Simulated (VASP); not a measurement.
Write the native input for VASP 6.6.1 that does the following.

```
Task                   : single point
Functional             : PBE
Potentials or basis    : VASP PAW PBE potentials, release 64 (Li_sv, Cl)
Cutoff                 : 520 eV
k mesh                 : 4 × 4 × 6
Occupations            : gaussian, width 0.02 eV
Spin                   : no spin polarisation
Dipole correction      : no
Further INCAR settings : LREAL = Auto; ALGO = Normal; EDIFF = 1e-06; NBANDS = 54
```

The structure of LiCl lies in POSCAR:

```
LiCl
1.0
    8.3394806307      0.0000000000      0.0000000000
    0.0000000000      8.3394806307      0.0000000000
    0.0000000000      0.0000000000      5.1869643518
Li Cl
8 8
Direct
    0.6424705774      0.6421228356      0.0000000000
    0.8578771644      0.8575294226      0.5000000000
    0.3575294226      0.3578771644      0.0000000000
    0.1421228356      0.1424705774      0.5000000000
    0.6421228356      0.3575294226      0.5000000000
    0.8575294226      0.1421228356      0.0000000000
    0.3578771644      0.6424705774      0.5000000000
    0.1424705774      0.8578771644      0.0000000000
    0.1517089225      0.8486721080      0.5000000000
    0.3486721080      0.6517089225      0.0000000000
    0.8482910775      0.1513278920      0.5000000000
    0.6513278920      0.3482910775      0.0000000000
    0.1513278920      0.1517089225      0.0000000000
    0.3482910775      0.3486721080      0.5000000000
    0.8486721080      0.8482910775      0.0000000000
    0.6517089225      0.6513278920      0.5000000000
```

One way to write it, as run:

INCAR

```
PREC = Accurate ; ENCUT = 520
EDIFF = 1E-6 ; ISMEAR = 0
SIGMA = 0.02 ; LREAL = Auto
LASPH = True ; NELM = 80
ALGO = Normal ; ISIF = 2
LWAVE = False ; LCHARG = False
GGA = PE ; NBANDS = 54
```

KPOINTS

```
Automatic mesh
0
Gamma
  4 4 6
```

Potentials or basis: VASP PAW PBE potentials, release 64 (Li_sv, Cl).

Run with:

```bash
$ cat potpaw_PBE.64/Li_sv/POTCAR potpaw_PBE.64/Cl/POTCAR > POTCAR
$ mpirun -np 1 vasp_std > vasp.out
```

Results of the run:

- Band gap on the k mesh: 5.43 eV

It took 3.4 min on 1 thread of Intel(R) Xeon(R) 6975P-C (Granite Rapids) (shared host), peak memory 0.57 GiB.
